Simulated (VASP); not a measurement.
Here is a VASP 6.6.1 calculation.

INCAR

```
PREC = Accurate ; ENCUT = 500
EDIFF = 1E-6 ; ISMEAR = 0
SIGMA = 0.2 ; LREAL = F
LASPH = T ; NELM = 120
ALGO = Normal ; ISIF = 2
LWAVE = F ; LCHARG = F
GGA = PE ; NBANDS = 46
GGA_COMPAT = F
```

File KPOINTS:

```
Automatic mesh
0
Gamma
  3 3 3
```

POSCAR

```
Ga4As3P
1.0
    0.0000000000      5.3866893881      5.3866893881
    5.3866893881      0.0000000000      5.3866893881
    5.3866893881      5.3866893881      0.0000000000
Ga P As
4 1 3
Direct
    0.1219584485      0.1219584485      0.1219584485
    0.1219584485      0.1219584485      0.6341246544
    0.1219584485      0.6341246544      0.1219584485
    0.6341246544      0.1219584485      0.1219584485
    0.0000000000      0.0000000000      0.0000000000
    0.2500000000      0.2500000000      0.2500000000
    0.5000000000      0.5000000000      0.5000000000
    0.7500000000      0.7500000000      0.7500000000
```

Potentials or basis: VASP PAW PBE potentials, release 64 (Ga_d, P, As).

Launch:

```bash
$ cat potpaw_PBE.64/Ga_d/POTCAR potpaw_PBE.64/P/POTCAR potpaw_PBE.64/As/POTCAR > POTCAR
$ mpirun -np 1 vasp_std > vasp.out
```

Q: Predict the pressure.

A: 0.3 GPa.

Q: What does it give for the largest force?

A: 0.006 eV/Å.

Q: What does it give for the band gap on the k mesh?

A: Zero (bands 36 and 37 overlap by 0.23 eV).

Forces in eV/Å, atoms in the order of the input:
```
Ga   0.003  0.003  0.003
Ga  -0.003 -0.003  0.003
Ga  -0.003  0.003 -0.003
Ga   0.003 -0.003 -0.003
P    0.000  0.000  0.000
As   0.000  0.000  0.000
As   0.000  0.000  0.000
As   0.000  0.000  0.000
```

Caveat: semilocal functionals underestimate gaps, and a narrow one can read as zero.

Time and hardware: the PBE single point behind this (8 atoms in its input) needed 78 s of wall time on one MPI rank of Intel Xeon 8481C. The host was shared with other jobs.
